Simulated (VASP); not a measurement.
# AlSi10O24 (a cell with a defect) in VASP: further runs

Runs on AlSi10O24 (a cell with a defect). Level: PBE. Tasks: single point.

All numbers are computed with VASP 6.6.1; they aren't measurements. Logs are shortened: lines on timing, memory, paths and dates and some standing lists are left out, and cuts for length are marked.

### Step 1. The cell of the first run

The cell holds a defect, 35 atoms: a = 7.454 Å, b = 7.454 Å, c = 10.042 Å, α = 70.32°, β = 70.32°, γ = 71.37°.

### Step 2. Single point, PBE, collinear spin

INCAR reads:

```
SYSTEM = AlSi10O24
PREC     = Accurate       ! precision mode
ENCUT    = 520            ! plane-wave cutoff, eV
EDIFF    = 1E-6           ! SCF threshold, eV
ISMEAR   = -1             ! smearing method
SIGMA    = 0.01           ! smearing width, eV
LREAL    = Auto         
LASPH    = .TRUE.         ! aspherical terms in the spheres
NELM     = 200            ! most SCF steps
ALGO     = Normal         ! electronic algorithm
ISIF     = 2              ! what is computed and relaxed
LWAVE    = .FALSE.        ! write WAVECAR
LCHARG   = .FALSE.        ! write CHGCAR
ISPIN    = 2              ! spin polarisation
MAGMOM   = 0 0 0 0 0 0 0 0 0 0 0 0.07 0 0 0 0 0.66 0.08 0 0 0 0 0.03 0 0 0 0 0 0 0 0 0 0 0 0.01 ! initial moments
LORBIT   = 11             ! projections on sites
NUPDOWN  = 1.0            ! fixed moment
GGA      = PE             ! functional
NBANDS   = 120            ! bands
NELECT   = 191.0        
GGA_COMPAT= .FALSE.
```

KPOINTS reads:

```
Automatic mesh
0
Gamma
  1 1 1
  0.25 0.25 0.25
```

POSCAR reads:

```
AlSi10O24
1.0
   -2.5104095100      4.3481568300      5.5092742100
    5.0208190300      0.0000000000      5.5092742100
    5.0208190300      8.6963136500      0.0000000000
Si Al O
10 1 24
Direct
    0.4045018260      0.9322987614      0.0317344376
   -0.0044825081     -0.0047020048      0.2652537318
    0.5114495252      0.4907672441      0.0136169483
    0.0931368949      0.5615887300      0.4482952583
    0.5950775404      0.0599503022      0.2127054753
    0.4019673121      0.9159204392      0.5538697522
    0.9234996482      0.4144192353      0.7933714186
    0.0104246089     -0.0093331766      0.7612322223
    0.1076240515      0.5653963608      0.9600610191
    0.6213920232      0.0787731624      0.6977374868
    0.8284374387      0.4467661058      0.2996844638
   -0.0574537381      0.5190499308      0.3880043889
    0.5520234443      0.9772691048      0.0979590347
    0.0687446148      0.8069021249      0.3886100214
    0.5749181710      0.2962443119      0.1384166529
    0.1797142466      0.0168559292      0.1154809166
    0.5928275270      0.5767662806      0.2884899327
    0.3098117833      0.4367502580      0.4121519672
    0.8237302081      0.9621485892      0.2125394672
    0.4335052777      0.6992604482      0.0547549324
    0.9148848746      0.1905355070      0.3183029264
    0.4478007297      0.0160645459      0.3714240687
    0.9532100616      0.5441045910      0.1132155761
    0.0713445881      0.4425726525      0.8684770175
    0.5647010666      0.9760595992      0.6007996504
    0.0986208949      0.7995475046      0.8813116903
    0.6548044745      0.2886354055      0.6298429050
    0.1777809608      0.0548928817      0.6147841161
    0.6992980696      0.5112252672      0.8734596782
    0.3330957022      0.4584415918      0.9732723529
    0.8291135230      0.9288292895      0.7449385605
    0.3933328031      0.6982797707      0.6120091225
    0.9370342182      0.1787904378      0.8340583788
    0.4474037000      0.0398744600      0.8592942765
    0.9807478951      0.5302293558      0.6268778428
```

Potentials or basis: VASP PAW PBE potentials, release 64 (Si, Al, O).

Started as:

```sh
$ cat potpaw_PBE.64/Si/POTCAR potpaw_PBE.64/Al/POTCAR potpaw_PBE.64/O/POTCAR > POTCAR
$ mpirun -np 1 vasp_std > vasp.out
```

OUTCAR:

```text
SYSTEM = AlSi10O24
   PREC = Accurate
   ENCUT = 520
   EDIFF = 1E-6
   ISMEAR = -1
   LREAL = Auto
   LASPH = .TRUE.
   NELM = 200
   ISIF = 2
   ISPIN = 2
   LORBIT = 11
   NUPDOWN = 1.0
   GGA = PE
   NELECT = 191.0

 ion  position               nearest neighbor table
   1  0.405  0.932  0.032-  34 1.61  20 1.63  13 1.63  16 1.63
   2  0.996  0.995  0.265-  21 1.58  14 1.61  19 1.65  16 1.66   5 3.06   4 3.12
   3  0.511  0.491  0.014-  20 1.62  30 1.62  29 1.62  15 1.62   9 3.08   7 3.13
   4  0.093  0.562  0.448-  18 1.57  12 1.59  35 1.67  14 1.69   2 3.12
   5  0.595  0.060  0.213-  22 1.60  19 1.63  13 1.63  15 1.64   2 3.06
   6  0.402  0.916  0.554-  32 1.54  25 1.66  22 1.69  28 1.69   8 2.97
   7  0.923  0.414  0.793-  35 1.58  24 1.63  29 1.64  33 1.64   8 3.12   9 3.12   3 3.13
   8  0.010  0.991  0.761-  28 1.62  31 1.63  26 1.64  33 1.65   6 2.97  10 3.00   7 3.12   9 3.13

   9  0.108  0.565  0.960-  23 1.57  24 1.63  30 1.64  26 1.65   3 3.08   7 3.12   8 3.13
  10  0.621  0.079  0.698-  27 1.55  25 1.64  31 1.70  34 1.70   8 3.00
  11  0.828  0.447  0.300-  12 1.71  17 1.73  21 1.78  23 1.80
  12  0.943  0.519  0.388-   4 1.59  11 1.71
  13  0.552  0.977  0.098-   1 1.63   5 1.63
  14  0.069  0.807  0.389-   2 1.61   4 1.69
  15  0.575  0.296  0.138-   3 1.62   5 1.64
  16  0.180  0.017  0.115-   1 1.63   2 1.66
  17  0.593  0.577  0.288-  11 1.73
  18  0.310  0.437  0.412-   4 1.57
  19  0.824  0.962  0.213-   5 1.63   2 1.65
  20  0.434  0.699  0.055-   3 1.62   1 1.63
  21  0.915  0.191  0.318-   2 1.58  11 1.78
  22  0.448  0.016  0.371-   5 1.60   6 1.69
  23  0.953  0.544  0.113-   9 1.57  11 1.80
  24  0.071  0.443  0.868-   7 1.63   9 1.63
  25  0.565  0.976  0.601-  10 1.64   6 1.66
  26  0.099  0.800  0.881-   8 1.64   9 1.65
  27  0.655  0.289  0.630-  10 1.55
  28  0.178  0.055  0.615-   8 1.62   6 1.69
  29  0.699  0.511  0.873-   3 1.62   7 1.64
  30  0.333  0.458  0.973-   3 1.62   9 1.64
  31  0.829  0.929  0.745-   8 1.63  10 1.70
  32  0.393  0.698  0.612-   6 1.54
  33  0.937  0.179  0.834-   7 1.64   8 1.65
  34  0.447  0.040  0.859-   1 1.61  10 1.70
  35  0.981  0.530  0.627-   7 1.58   4 1.67

  LATTYP: Found a base centered monoclinic cell.
 ALAT       =    12.1085520629
 B/A-ratio  =     0.7181959996
 C/A-ratio  =     0.8293013073
 COS(beta)  =    -0.4146506542

  Lattice vectors:

 A1 = (   2.5104095100,  -4.3481568300,  -5.5092742100)
 A2 = (  -5.0208190300,   0.0000000000,  -5.5092742100)
 A3 = (   5.0208190300,   8.6963136500,   0.0000000000)

Analysis of symmetry for initial positions (statically):
=====================================================================
 Subroutine PRICEL returns:
 Original cell was already a primitive cell.

 Routine SETGRP: Setting up the symmetry group for a
 base centered monoclinic supercell.

 Subroutine GETGRP returns: Found  1 space group operations
 (whereof  1 operations were pure point group operations)
 out of a pool of  4 trial point group operations.

The static configuration has the point symmetry C_1 .

Analysis of symmetry for dynamics (positions and initial velocities):
=====================================================================
 Subroutine PRICEL returns:
 Original cell was already a primitive cell.

 Routine SETGRP: Setting up the symmetry group for a
 base centered monoclinic supercell.

 Subroutine GETGRP returns: Found  1 space group operations
 (whereof  1 operations were pure point group operations)
 out of a pool of  4 trial point group operations.

The dynamic configuration has the point symmetry C_1 .

Analysis of structural, dynamic, and magnetic symmetry:
=====================================================================
 Subroutine PRICEL returns:
 Original cell was already a primitive cell.

 Routine SETGRP: Setting up the symmetry group for a
 base centered monoclinic supercell.

 Subroutine GETGRP returns: Found  1 space group operations
 (whereof  1 operations were pure point group operations)
 out of a pool of  4 trial point group operations.

The overall configuration has the point symmetry C_1 .
[... 123 lines left out ...]
   k-points           NKPTS =      1   k-points in BZ     NKDIM =      1   number of bands    NBANDS=    120
   number of dos      NEDOS =    301   number of ions     NIONS =     35
   total plane-waves  NPLWV = 250880
   dimension x,y,z NGX =    56 NGY =   56 NGZ =   80
   dimension x,y,z NGXF=   112 NGYF=  112 NGZF=  160
   ions per type =              10   1  24
   NGX,Y,Z   is equivalent  to a cutoff of  12.49, 12.49, 13.24 a.u.
   NGXF,Y,Z  is equivalent  to a cutoff of  24.98, 24.98, 26.49 a.u.
 SYSTEM =  AlSi10O24
   PREC   = accura    normal or accurate (medium, high low for compatibility)
   ISTART =      0    job   : 0-new  1-cont  2-samecut
   ICHARG =      2    charge: 1-file 2-atom 10-const
   ISPIN  =      2    spin polarized calculation?
   LNONCOLLINEAR =      F non collinear calculations
   LSORBIT =      F    spin-orbit coupling
   LASPH  =      T    aspherical Exc in radial PAW
   ENCUT  =  520.0 eV  38.22 Ry    6.18 a.u.  13.86 13.86 18.67*2*pi/ulx,y,z
   NELM   =    200;   NELMIN=  2; NELMDL= -5     # of ELM steps
   EDIFF  = 0.1E-05   stopping-criterion for ELM
   LREAL  =      T    real-space projection
   EDIFFG = 0.1E-04   stopping-criterion for IOM
   NSW    =      0    number of steps for IOM
   IBRION =     -1    ionic relax: 0-MD 1-quasi-New 2-CG
   NFREE  =      0    steps in history (QN), initial steepest desc. (CG)
   ISIF   =      2    stress and relaxation
   ISYM   =      2    0-nonsym 1-usesym 2-fastsym
   POTIM  = 0.5000    time-step for ionic-motion
   TEBEG  =    0.0;   TEEND  =   0.0 temperature during run
   PSTRESS=    0.0 pullay stress
   NELECT =     191.0000    total number of electrons
   NUPDOWN=       1.0000    fix difference up-down
   EMIN   =  10.00;   EMAX   =-10.00  energy-range for DOS
   EFERMI =   0.00;   METHOD = LEGACY
   ISMEAR =    -1;   SIGMA  =   0.01  broadening in eV -4-tet -1-fermi 0-gaus
   EFERMI_NEDOS =   21; number of points for ismear=-14 and -15
   IALGO  =     38    algorithm
   IMIX   =      4    mixing-type and parameters
     AMIX     =   0.40;   BMIX     =  1.00
     AMIX_MAG =   1.60;   BMIX_MAG =  1.00
  volume/ion in A,a.u.               =      13.75        92.76
  Fermi-wavevector in a.u.,A,eV,Ry     =   1.203209  2.273736 19.697331  1.447713
  Thomas-Fermi vector in A             =   2.338969
   LORBIT       =     11    0 simple, 1 ext, 2 COOP (PROOUT), +10 PAW based schemes
   GGA     = PE    functional components
   LHFCALC =     F    Hartree Fock is set to
   AEXX    =    0.0000 exact exchange contribution
   IVDW    =     0    specifies the selected vdW correction
   LEPSILON=     F    determine dielectric tensor
   LRPA    =     F    only Hartree local field effects (RPA)
 spin polarized calculation
  energy-cutoff  :      520.00
  volume of cell :      481.10
 maximum number of plane-waves:     12934
 NGX is ok and might be reduce to    56
   NGX = 27   NGY = 27   NGZ = 37

 number of electron     190.9999995 magnetization       1.0000155

 Free energy of the ion-electron system (eV)
  ---------------------------------------------------
  ext. energy  EPLUGINS =         0.00000000
  ---------------------------------------------------
  free energy    TOTEN  =      -253.55349821 eV

  energy without entropy =     -253.55349821  energy(sigma->0) =     -253.55349821

 E-fermi :   2.5730     XC(G=0):  -8.9413

 val. band max:        2.3260015394   @ k =   0.2500   0.2500   0.2500
 cond. band min:       3.2696962219   @ k =   0.2500   0.2500   0.2500
 fundamental gap:      0.9436946825
 Fermi energy:         2.4620235391

 spin component 1

 k-point     1 :       0.2500    0.2500    0.2500
  band No.  band energies     occupation
      1     -19.5676      1.00000
      2     -19.1661      1.00000
      3     -18.9167      1.00000
      4     -18.7682      1.00000
      5     -18.7026      1.00000
      6     -18.3028      1.00000
[... 99 lines left out ...]
    106       9.0455      0.00000
    107       9.1427      0.00000
 Fermi energy:         2.5730105844

 spin component 2

 k-point     1 :       0.2500    0.2500    0.2500
  band No.  band energies     occupation
      1     -19.5667      1.00000
      2     -19.1648      1.00000
      3     -18.9161      1.00000
      4     -18.7673      1.00000
      5     -18.7016      1.00000
      6     -18.3015      1.00000
[... 99 lines left out ...]
    106       9.0541      0.00000
    107       9.1512      0.00000
 [bands above 107 left out]

------------------------ aborting loop because EDIFF is reached ----------------------------------------

  FORCE on cell =-STRESS in cart. coord.  units (eV):
  Direction    XX          YY          ZZ          XY          YZ          ZX
  --------------------------------------------------------------------------------------
  -------------------------------------------------------------------------------------
  Total       32.2827339     33.8708370     27.3097489      1.4038825      2.0034231      1.5671949
  in kB      107.5094750    112.7982505     90.9482071      4.6752755      6.6718935      5.2191460
  external PRESSURE =     103.7519775 kB  Pullay stress =       0.0000000 kB

 VOLUME and BASIS-vectors are now :
 -----------------------------------------------------------------------------
  energy-cutoff  :      520.00
  volume of cell :      481.10
      direct lattice vectors                 reciprocal lattice vectors
    -2.510409510  4.348156830  5.509274210    -0.099585346  0.057495626  0.090756056
     5.020819030  0.000000000  5.509274210     0.099585346 -0.057495626  0.090756056
     5.020819030  8.696313650  0.000000000     0.049792673  0.086243439 -0.045378028

 POSITION                                       TOTAL-FORCE (eV/Angst)
 -----------------------------------------------------------------------------------
      3.82477      2.03481      7.36480         0.001327      0.009113     -0.018245
      3.82985      6.63540     10.96795        -0.041122     -0.021507      0.005828
      1.24847      2.34228      5.52149         0.011521      0.003295      0.019707
      4.83663      4.30349      3.60706         0.122015     -0.003186     -0.012121
     -0.12493      4.43724      3.60873        -0.016442     -0.030527      0.016515
      6.37045      6.56444      7.26060         0.056578     -0.076876      0.143746
[... 27 lines left out ...]
      3.39140      9.41807      2.68455        -0.043105     -0.024123      0.026312
      3.34755      9.71597      8.32439        -0.030127     -0.054041      0.011218
 -----------------------------------------------------------------------------------
    total drift:                               -0.023878      0.016974      0.007413

  FREE ENERGIE OF THE ION-ELECTRON SYSTEM (eV)
  ---------------------------------------------------
  free  energy   TOTEN  =      -253.5534982123 eV

  energy  without entropy=     -253.5534982123  energy(sigma->0) =     -253.55349821

 total charge

# of ion       s       p       d       tot
------------------------------------------
    1        0.645   1.001   0.000   1.646
    2        0.653   1.009   0.000   1.662
    3        0.645   1.003   0.000   1.648
    4        0.666   1.013   0.000   1.679
    5        0.646   0.998   0.000   1.643
    6        0.668   0.998   0.000   1.667
[... 27 lines left out ...]
   34        1.549   3.679   0.000   5.228
   35        1.549   3.711   0.000   5.260
--------------------------------------------------
tot         44.221  98.122   0.000 142.343

 magnetization (x)

# of ion       s       p       d       tot
------------------------------------------
    1       -0.000  -0.000   0.000  -0.000
    2       -0.000  -0.000   0.000  -0.000
    3        0.000   0.000   0.000   0.000
    4        0.000   0.003   0.000   0.003
    5       -0.000  -0.000   0.000  -0.000
    6       -0.000  -0.000   0.000  -0.000
[... 27 lines left out ...]
   34       -0.000  -0.000   0.000  -0.000
   35        0.000   0.002   0.000   0.002
--------------------------------------------------
tot          0.023   0.785   0.000   0.808
```

It took 7.3 min on 1 thread of Oxide Virtual Turin-like, shared host; peak memory 0.71 GiB.

Results:

| Property | Result |
| --- | --- |
| Free energy | -253.5535 eV |
| Largest force | 0.173 eV/Å |
| Net moment | 1.00 μB per cell |
| Site moments | Si -0.00, +0.00 (each value once); Al -0.00; O +0.02, +0.00, -0.00, +0.56, +0.20 (each value once) μB |
| Valence electrons inside the program's atomic spheres | Si 1.65, 1.66, 1.68, 1.64, 1.67 (each value once); Al 0.80; O 5.25, 5.26, 5.23, 5.24, 4.92, 5.05, 5.27, 5.22, 5.09, 5.21, 5.10 (each value once) |

Forces in eV/Å, atoms in the order of the input:
```
Si   0.001  0.009 -0.018
Si  -0.041 -0.022  0.006
Si   0.012  0.003  0.020
Si   0.122 -0.003 -0.012
Si  -0.016 -0.031  0.017
Si   0.057 -0.077  0.144
Si   0.009 -0.008 -0.007
Si   0.030  0.033  0.001
Si  -0.068 -0.022  0.039
Si  -0.038  0.031 -0.135
Al  -0.030  0.025  0.042
O   -0.028 -0.059 -0.029
O    0.012  0.013 -0.015
O   -0.017  0.017 -0.030
O   -0.013 -0.002 -0.029
O    0.010  0.012 -0.024
O    0.025 -0.017 -0.008
O   -0.103  0.065  0.052
O    0.005  0.017  0.012
O    0.002  0.007  0.004
O    0.066 -0.011  0.035
O    0.022  0.059 -0.029
O    0.046  0.028 -0.074
O    0.007 -0.007  0.004
O    0.027 -0.016  0.007
O   -0.007  0.004 -0.012
O    0.066 -0.021  0.141
O   -0.024 -0.012  0.031
O   -0.008  0.024  0.002
O    0.015 -0.009 -0.011
O    0.005 -0.020 -0.033
O   -0.070  0.064 -0.128
O   -0.003  0.003  0.000
O   -0.043 -0.024  0.026
O   -0.030 -0.054  0.011
```

Caveat: the k points lie up to 0.92 Å⁻¹ apart, too coarse for converged energies, forces and pressures; the cell carries a net charge on a neutralising background, which shifts energy and pressure; the cell is charged against a uniform background, so pressure and absolute levels hang on convention; the total moment is fixed, so each spin has its own Fermi level and the state may be an excited one.

(Continued in part 2 of 2.)
